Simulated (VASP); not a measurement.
# PtSe2 (P-3m1) in VASP: notebook

The runs below take PtSe2 through single point, with PBE.

Program: VASP 6.6.1. These are calculated values, not measurements. Logs are shortened: lines on timing, memory, paths and dates and some standing lists are left out, and cuts for length are marked.

## (1) The cell of the first run

It takes space group P-3m1 (No. 164, trigonal). The conventional cell has a = 3.622 Å, b = 3.622 Å, c = 4.923 Å, α = 90.00°, β = 90.00°, γ = 120.00°. Within 3.2 Å of Pt (site symmetry -3m) lie 6 Se at 2.43 Å. Within 3.3 Å of Se (site symmetry 3m) lie 3 Pt at 2.43 Å and 6 Se at 3.23 Å.

## (2) Single point, PBE

Contents of INCAR:

```
PREC     = Accurate       # precision mode
ENCUT    = 500            # plane-wave cutoff, eV
EDIFF    = 1E-6           # SCF threshold, eV
ISMEAR   = -1             # smearing method
SIGMA    = 0.1            # smearing width, eV
LREAL    = False          # projectors in reciprocal space
LASPH    = True           # aspherical terms in the spheres
NELM     = 120            # most SCF steps
ALGO     = Normal         # electronic algorithm
ISIF     = 2              # what is computed and relaxed
LWAVE    = False          # write WAVECAR
LCHARG   = True           # write CHGCAR
GGA      = PE             # functional
LELF     = True           # ELF
LVHAR    = True         
NBANDS   = 18             # bands
GGA_COMPAT= False
```

Contents of KPOINTS:

```
Automatic mesh
0
Gamma
  9 9 6
```

Contents of POSCAR:

```
PtSe2
1.0
    3.6219207888      0.0000000000      0.0000000000
   -1.8109603944      3.1366757991      0.0000000000
    0.0000000000      0.0000000000      4.9232446383
Pt Se
1 2
Direct
    0.0000000000      0.0000000000      0.0000000000
    0.3333333333      0.6666666667      0.2500000000
    0.6666666667      0.3333333333      0.7500000000
```

Potentials or basis: VASP PAW PBE potentials, release 64 (Pt, Se).

The run is started by

```sh
$ cat potpaw_PBE.64/Pt/POTCAR potpaw_PBE.64/Se/POTCAR > POTCAR
$ mpirun -np 1 vasp_std > vasp.out
```

OUTCAR:

```text
PREC = Accurate
   ENCUT = 500
   EDIFF = 1E-6
   ISMEAR = -1
   LREAL = False
   LASPH = True
   NELM = 120
   ISIF = 2
   GGA = PE

 ion  position               nearest neighbor table
   1  0.000  0.000  0.000-   2 2.43   3 2.43   3 2.43   2 2.43   3 2.43   2 2.43
   2  0.333  0.667  0.250-   1 2.43   1 2.43   1 2.43
   3  0.667  0.333  0.750-   1 2.43   1 2.43   1 2.43

  LATTYP: Found a hexagonal cell.
 ALAT       =     3.6219207888
 C/A-ratio  =     1.3592910849

  Lattice vectors:

 A1 = (   3.6219207888,   0.0000000000,   0.0000000000)
 A2 = (  -1.8109603944,   3.1366757991,   0.0000000000)
 A3 = (   0.0000000000,   0.0000000000,   4.9232446383)

Analysis of symmetry for initial positions (statically):
=====================================================================
 Subroutine PRICEL returns:
 Original cell was already a primitive cell.

 Routine SETGRP: Setting up the symmetry group for a
 hexagonal supercell.

 Subroutine GETGRP returns: Found 12 space group operations
 (whereof 12 operations were pure point group operations)
 out of a pool of 24 trial point group operations.

The static configuration has the point symmetry D_3d.

Analysis of symmetry for dynamics (positions and initial velocities):
=====================================================================
 Subroutine PRICEL returns:
 Original cell was already a primitive cell.

 Routine SETGRP: Setting up the symmetry group for a
 hexagonal supercell.

 Subroutine GETGRP returns: Found 12 space group operations
 (whereof 12 operations were pure point group operations)
 out of a pool of 24 trial point group operations.

The dynamic configuration has the point symmetry D_3d.

 Subroutine INISYM returns: Found 12 space group operations
 (whereof 12 operations are pure point group operations),
 and found     1 'primitive' translations

----------------------------------------------------------------------------------------

                                     Primitive cell

  volume of cell :      55.9320

  direct lattice vectors                    reciprocal lattice vectors
     3.621920789  0.000000000  0.000000000     0.276096596  0.159404424  0.000000000
    -1.810960394  3.136675799  0.000000000     0.000000000  0.318808849  0.000000000
     0.000000000  0.000000000  4.923244638     0.000000000  0.000000000  0.203118080

  length of vectors
     3.621920789  3.621921123  4.923244638     0.318808878  0.318808849  0.203118080

  position of ions in fractional coordinates (direct lattice)
     0.000000000  0.000000000  0.000000000
     0.333333333  0.666666667  0.250000000
     0.666666667  0.333333333  0.750000000

  ion indices of the primitive-cell ions
   primitive index   ion index
                 1           1
                 2           2
                 3           3

----------------------------------------------------------------------------------------

 KPOINTS: Automatic mesh

Automatic generation of k-mesh.
 Grid dimensions read from file:
 generate k-points for:    9    9    6

 Generating k-lattice:

  Cartesian coordinates                     Fractional coordinates (reciprocal lattice)
     0.030677400  0.017711603  0.000000000     0.111111111  0.000000000  0.000000000
     0.000000000  0.035423205  0.000000000     0.000000000  0.111111111  0.000000000
     0.000000000  0.000000000  0.033853013     0.000000000  0.000000000  0.166666667

  Length of vectors
     0.035423209  0.035423205  0.033853013

  Shift w.r.t. Gamma in fractional coordinates (k-lattice)
     0.000000000  0.000000000  0.000000000

 Subroutine IBZKPT returns following result:
 ===========================================

 Found     62 irreducible k-points:

 Following reciprocal coordinates:
            Coordinates               Weight
  0.000000  0.000000  0.000000      1.000000
  0.111111  0.000000  0.000000      6.000000
  0.222222  0.000000  0.000000      6.000000
  0.333333  0.000000  0.000000      6.000000
  0.444444  0.000000  0.000000      6.000000
  0.111111  0.111111  0.000000      6.000000
[... 16 lines left out ...]
  0.222222  0.111111  0.166667     12.000000
 -0.111111  0.333333  0.166667     12.000000
 [... further k-points ...]
   k-points           NKPTS =     62   k-points in BZ     NKDIM =     62   number of bands    NBANDS=     18
   number of dos      NEDOS =    301   number of ions     NIONS =      3
   total plane-waves  NPLWV =  28224
   dimension x,y,z NGX =    28 NGY =   28 NGZ =   36
   dimension x,y,z NGXF=    56 NGYF=   56 NGZF=   72
   ions per type =               1   2
   NGX,Y,Z   is equivalent  to a cutoff of  12.85, 12.85, 12.16 a.u.
   NGXF,Y,Z  is equivalent  to a cutoff of  25.70, 25.70, 24.31 a.u.
 SYSTEM =  unknown system
   PREC   = accura    normal or accurate (medium, high low for compatibility)
   ISTART =      0    job   : 0-new  1-cont  2-samecut
   ICHARG =      2    charge: 1-file 2-atom 10-const
   ISPIN  =      1    spin polarized calculation?
   LNONCOLLINEAR =      F non collinear calculations
   LSORBIT =      F    spin-orbit coupling
   LASPH  =      T    aspherical Exc in radial PAW
   ENCUT  =  500.0 eV  36.75 Ry    6.06 a.u.   6.60  6.60  8.98*2*pi/ulx,y,z
   NELM   =    120;   NELMIN=  2; NELMDL= -5     # of ELM steps
   EDIFF  = 0.1E-05   stopping-criterion for ELM
   LREAL  =      F    real-space projection
   EDIFFG = 0.1E-04   stopping-criterion for IOM
   NSW    =      0    number of steps for IOM
   IBRION =     -1    ionic relax: 0-MD 1-quasi-New 2-CG
   NFREE  =      0    steps in history (QN), initial steepest desc. (CG)
   ISIF   =      2    stress and relaxation
   ISYM   =      2    0-nonsym 1-usesym 2-fastsym
   POTIM  = 0.5000    time-step for ionic-motion
   TEBEG  =    0.0;   TEEND  =   0.0 temperature during run
   PSTRESS=    0.0 pullay stress
   NELECT =      22.0000    total number of electrons
   NUPDOWN=      -1.0000    fix difference up-down
   EMIN   =  10.00;   EMAX   =-10.00  energy-range for DOS
   EFERMI =   0.00;   METHOD = LEGACY
   ISMEAR =    -1;   SIGMA  =   0.10  broadening in eV -4-tet -1-fermi 0-gaus
   EFERMI_NEDOS =   21; number of points for ismear=-14 and -15
   IALGO  =     38    algorithm
   IMIX   =      4    mixing-type and parameters
     AMIX     =   0.40;   BMIX     =  1.00
     AMIX_MAG =   1.60;   BMIX_MAG =  1.00
  volume/ion in A,a.u.               =      18.64       125.82
  Fermi-wavevector in a.u.,A,eV,Ry     =   1.199487  2.266703 19.575658  1.438770
  Thomas-Fermi vector in A             =   2.335349
   LORBIT       =      0    0 simple, 1 ext, 2 COOP (PROOUT), +10 PAW based schemes
   GGA     = PE    functional components
   LHFCALC =     F    Hartree Fock is set to
   AEXX    =    0.0000 exact exchange contribution
   IVDW    =     0    specifies the selected vdW correction
   LEPSILON=     F    determine dielectric tensor
   LRPA    =     F    only Hartree local field effects (RPA)
 non-spin polarized calculation
  energy-cutoff  :      500.00
  volume of cell :       55.93
 maximum number of plane-waves:      1452
 NGX is ok and might be reduce to    28

 number of electron      22.0000000 magnetization

 Free energy of the ion-electron system (eV)
  ---------------------------------------------------
  ext. energy  EPLUGINS =         0.00000000
  ---------------------------------------------------
  free energy    TOTEN  =       -13.76528248 eV

  energy without entropy =      -13.74522449  energy(sigma->0) =      -13.75525348

 E-fermi :   7.7563     XC(G=0): -11.0485

 val. band max:        7.5889415429   @ k =   0.0000   0.2222   0.1667
 cond. band min:       7.7678344430   @ k =   0.1111   0.0000   0.0000
 fundamental gap:      0.1788929001
 Fermi energy:         7.7562540400

 k-point     1 :       0.0000    0.0000    0.0000
  band No.  band energies     occupation
      1      -8.7940      2.00000
      2      -5.4396      2.00000
      3      -0.2444      2.00000
      4       0.5040      2.00000
      5       0.5040      2.00000
      6       3.1829      2.00000
[... 10 lines left out ...]
     17      14.9727      0.00000
     18      19.8828      0.00000

 k-point     2 :       0.1111    0.0000    0.0000
  band No.  band energies     occupation
      1      -8.6347      2.00000
      2      -5.5271      2.00000
      3      -0.0661      2.00000
      4       0.6066      2.00000
      5       0.6243      2.00000
      6       2.9803      2.00000
[... 10 lines left out ...]
     17      15.4827      0.00000
     18      17.8961      0.00000

 k-point     3 :       0.2222    0.0000    0.0000
  band No.  band energies     occupation
      1      -8.1844      2.00000
      2      -5.7492      2.00000
      3       0.4065      2.00000
      4       0.8689      2.00000
      5       0.9563      2.00000
      6       2.2317      2.00000
[... 10 lines left out ...]
     17      16.1813      0.00000
     18      16.2506      0.00000

 k-point     4 :       0.3333    0.0000    0.0000
  band No.  band energies     occupation
      1      -7.5369      2.00000
      2      -6.0344      2.00000
      3       0.4887      2.00000
      4       1.1374      2.00000
      5       1.3001      2.00000
      6       1.8635      2.00000
[... 375 lines left out ...]
      4       0.7786      2.00000
      5       1.1759      2.00000
      6       2.5723      2.00000
[... 10 lines left out ...]
     17      15.7579      0.00000
     18      16.6360      0.00000

 k-point    23 :       0.2222    0.1111    0.1667
  band No.  band energies     occupation
      1      -7.6667      2.00000
      2      -6.0947      2.00000
      3       0.6005      2.00000
      4       0.9990      2.00000
      5       1.3259      2.00000
      6       2.1154      2.00000
[... 10 lines left out ...]
     17      16.2409      0.00000
     18      16.6479      0.00000

 k-point    24 :      -0.1111    0.3333    0.1667
  band No.  band energies     occupation
      1      -7.7027      2.00000
      2      -6.0113      2.00000
      3       0.3019      2.00000
      4       0.9098      2.00000
      5       1.5059      2.00000
      6       1.8087      2.00000
[... 10 lines left out ...]
     17      15.6828      0.00000
     18      17.5275      0.00000

 [... further k-points ...]

------------------------ aborting loop because EDIFF is reached ----------------------------------------

  FORCE on cell =-STRESS in cart. coord.  units (eV):
  Direction    XX          YY          ZZ          XY          YZ          ZX
  --------------------------------------------------------------------------------------
  -------------------------------------------------------------------------------------
  Total        8.5784493      8.5784515      6.0032652     -0.0000000      0.0000000     -0.0000000
  in kB      245.7306761    245.7307365    171.9642292     -0.0000000      0.0000000     -0.0000000
  external PRESSURE =     221.1418806 kB  Pullay stress =       0.0000000 kB

 VOLUME and BASIS-vectors are now :
 -----------------------------------------------------------------------------
  energy-cutoff  :      500.00
  volume of cell :       55.93
      direct lattice vectors                 reciprocal lattice vectors
     3.621920789  0.000000000  0.000000000     0.276096596  0.159404424  0.000000000
    -1.810960394  3.136675799  0.000000000     0.000000000  0.318808849  0.000000000
     0.000000000  0.000000000  4.923244638     0.000000000  0.000000000  0.203118080

 POSITION                                       TOTAL-FORCE (eV/Angst)
 -----------------------------------------------------------------------------------
      0.00000      0.00000      0.00000        -0.000000      0.000000      0.000000
     -0.00000      2.09112      1.23081        -0.000000     -0.000000      1.812941
      1.81096      1.04556      3.69243         0.000000      0.000000     -1.812941
 -----------------------------------------------------------------------------------
    total drift:                               -0.000000     -0.000000     -0.000000

  FREE ENERGIE OF THE ION-ELECTRON SYSTEM (eV)
  ---------------------------------------------------
  free  energy   TOTEN  =       -13.7652824752 eV

  energy  without entropy=      -13.7452244944  energy(sigma->0) =      -13.75525348
```

It took 60 s on 1 thread of Intel Xeon 8481C, shared host; peak memory 0.21 GiB.

Results:

- Free energy: -13.7653 eV
- Pressure: 22.1 GPa
- Largest force: 1.813 eV/Å
- Band gap on the k mesh: zero (bands 11 and 12 overlap by 0.38 eV)

Forces on the atoms (eV/Å):
```
Pt   0.000  0.000  0.000
Se   0.000  0.000  1.813
Se   0.000  0.000 -1.813
```

Levels at points of the mesh, in eV from the Fermi level:
```csv
k point,band 8,band 9,band 10,band 11,band 12,band 13,band 14,band 15
"(0.00, 0.00, 0.00)",-2.87,-1.19,-1.19,0.40,1.59,1.59,3.39,4.83
"(0.00, 0.00, 0.50)",-3.31,-1.68,-1.68,-1.66,2.59,2.59,4.71,6.71
```

Caveat: the stress differs along the axes, from 17 to 25 GPa; spin-orbit coupling is left out, which moves the levels of the heavy elements; forces of over 1 eV/Å act on the atoms, so gaps and moduli don't describe the material at rest.

## (3) Single point, PBE

This run uses another cell than the first one, of 21.89 Å³/atom.

Contents of INCAR:

```
PREC = Accurate
ENCUT = 500
EDIFF = 1E-6
ISMEAR = -1
SIGMA = 0.1
LREAL = F
LASPH = T
NELM = 120
ALGO = Normal
ISIF = 2
LWAVE = F
LCHARG = F
GGA = PE
NBANDS = 18
GGA_COMPAT = F
```

Contents of KPOINTS:

```
regular mesh
0
Gamma
  9 9 6
```

Contents of POSCAR:

```
PtSe2
1.0
    3.8207702553      0.0000000000      0.0000000000
   -1.9103851276      3.3088845097      0.0000000000
    0.0000000000      0.0000000000      5.1935389452
Pt Se
1 2
Direct
    0.0000000000      0.0000000000      0.0000000000
    0.3333333333      0.6666666667      0.2500000000
    0.6666666667      0.3333333333      0.7500000000
```

Potentials or basis: VASP PAW PBE potentials, release 64 (Pt, Se).

The run is started by

```sh
$ cat potpaw_PBE.64/Pt/POTCAR potpaw_PBE.64/Se/POTCAR > POTCAR
$ mpirun -np 1 vasp_std > vasp.out
```

OUTCAR:

```text
PREC = Accurate
   ENCUT = 500
   EDIFF = 1E-6
   ISMEAR = -1
   LREAL = F
   LASPH = T
   NELM = 120
   ISIF = 2
   GGA = PE

 ion  position               nearest neighbor table
   1  0.000  0.000  0.000-   2 2.56   3 2.56   3 2.56   2 2.56   3 2.56   2 2.56
   2  0.333  0.667  0.250-   1 2.56   1 2.56   1 2.56
   3  0.667  0.333  0.750-   1 2.56   1 2.56   1 2.56

  LATTYP: Found a hexagonal cell.
 ALAT       =     3.8207702553
 C/A-ratio  =     1.3592910848

  Lattice vectors:

 A1 = (   3.8207702553,   0.0000000000,   0.0000000000)
 A2 = (  -1.9103851276,   3.3088845097,   0.0000000000)
 A3 = (   0.0000000000,   0.0000000000,   5.1935389452)

Analysis of symmetry for initial positions (statically):
=====================================================================
 Subroutine PRICEL returns:
 Original cell was already a primitive cell.

 Routine SETGRP: Setting up the symmetry group for a
 hexagonal supercell.

 Subroutine GETGRP returns: Found 12 space group operations
 (whereof 12 operations were pure point group operations)
 out of a pool of 24 trial point group operations.

[... 162 lines left out ...]

 E-fermi :   5.4631     XC(G=0): -10.2585

 val. band max:        5.2917096345   @ k =   0.0000   0.2222   0.1667
 cond. band min:       5.4900665784   @ k =   0.1111   0.0000   0.0000
 fundamental gap:      0.1983569439
 Fermi energy:         5.4630683936

 k-point     1 :       0.0000    0.0000    0.0000
  band No.  band energies     occupation
      1      -9.5361      2.00000
      2      -7.1500      2.00000
      3      -1.0327      2.00000
      4      -0.3547      2.00000
      5      -0.3547      2.00000
      6       1.9193      2.00000
[... 481 lines left out ...]
      5       0.2830      2.00000
      6       0.7794      2.00000
[... 10 lines left out ...]
     17      13.2673      0.00000
     18      14.9611      0.00000

 [... further k-points ...]

------------------------ aborting loop because EDIFF is reached ----------------------------------------

  FORCE on cell =-STRESS in cart. coord.  units (eV):
  Direction    XX          YY          ZZ          XY          YZ          ZX
  --------------------------------------------------------------------------------------
  -------------------------------------------------------------------------------------
  Total       -1.0324452     -1.0324454     -0.5429183     -0.0000000      0.0000000      0.0000000
  in kB      -25.1931028    -25.1931090    -13.2479650     -0.0000000      0.0000000      0.0000000
  external PRESSURE =     -21.2113923 kB  Pullay stress =       0.0000000 kB

 VOLUME and BASIS-vectors are now :
 -----------------------------------------------------------------------------
  energy-cutoff  :      500.00
  volume of cell :       65.66
      direct lattice vectors                 reciprocal lattice vectors
     3.820770255  0.000000000  0.000000000     0.261727331  0.151108326  0.000000000
    -1.910385128  3.308884510  0.000000000     0.000000000  0.302216652  0.000000000
     0.000000000  0.000000000  5.193538945     0.000000000  0.000000000  0.192546934

 POSITION                                       TOTAL-FORCE (eV/Angst)
 -----------------------------------------------------------------------------------
      0.00000      0.00000      0.00000         0.000000     -0.000000      0.000000
     -0.00000      2.20592      1.29838         0.000000     -0.000000     -0.287729
      1.91039      1.10296      3.89515        -0.000000      0.000000      0.287729
 -----------------------------------------------------------------------------------
    total drift:                               -0.000000     -0.000000     -0.000000

  FREE ENERGIE OF THE ION-ELECTRON SYSTEM (eV)
  ---------------------------------------------------
  free  energy   TOTEN  =       -14.2647862153 eV

  energy  without entropy=      -14.2427084863  energy(sigma->0) =      -14.25374735
```

stdout:

```text
POSCAR found type information on POSCAR PtSe
 POSCAR found :  2 types and       3 ions
 scaLAPACK will be used
 LDA part: xc-table for (Slater+PW92), standard interpolation
 POSCAR, INCAR and KPOINTS ok, starting setup
 FFT: planning ... GRIDC
 FFT: planning ... GRID_SOFT
 FFT: planning ... GRID
 WAVECAR not read
 entering main loop
```

Run time: 49 s. Hardware: 1 thread of Intel Xeon (Emerald Rapids), shared host; peak memory 0.22 GiB.

Results:

- Free energy: -14.2648 eV
- Pressure: -2.1 GPa
- Largest force: 0.288 eV/Å
- Band gap on the k mesh: zero (bands 11 and 12 overlap by 0.35 eV)

Forces in eV/Å, atoms in the order of the input:
```
Pt   0.000  0.000  0.000
Se   0.000  0.000 -0.288
Se   0.000  0.000  0.288
```

Levels at points of the mesh, in eV from the Fermi level:
| k point | band 9 | band 10 | band 11 | band 12 | band 13 | band 14 |
| --- | --- | --- | --- | --- | --- | --- |
| (0.00, 0.00, 0.00) | -0.94 | -0.94 | 0.41 | 1.38 | 1.38 | 3.74 |
| (0.00, 0.00, 0.50) | -1.68 | -1.33 | -1.33 | 2.10 | 2.10 | 4.88 |

Caveat: spin-orbit coupling is left out, which moves the levels of the heavy elements.

(Continued in part 2 of 2.)

The gap in the log of VASP goes by the Fermi energy; the results here count the filled bands.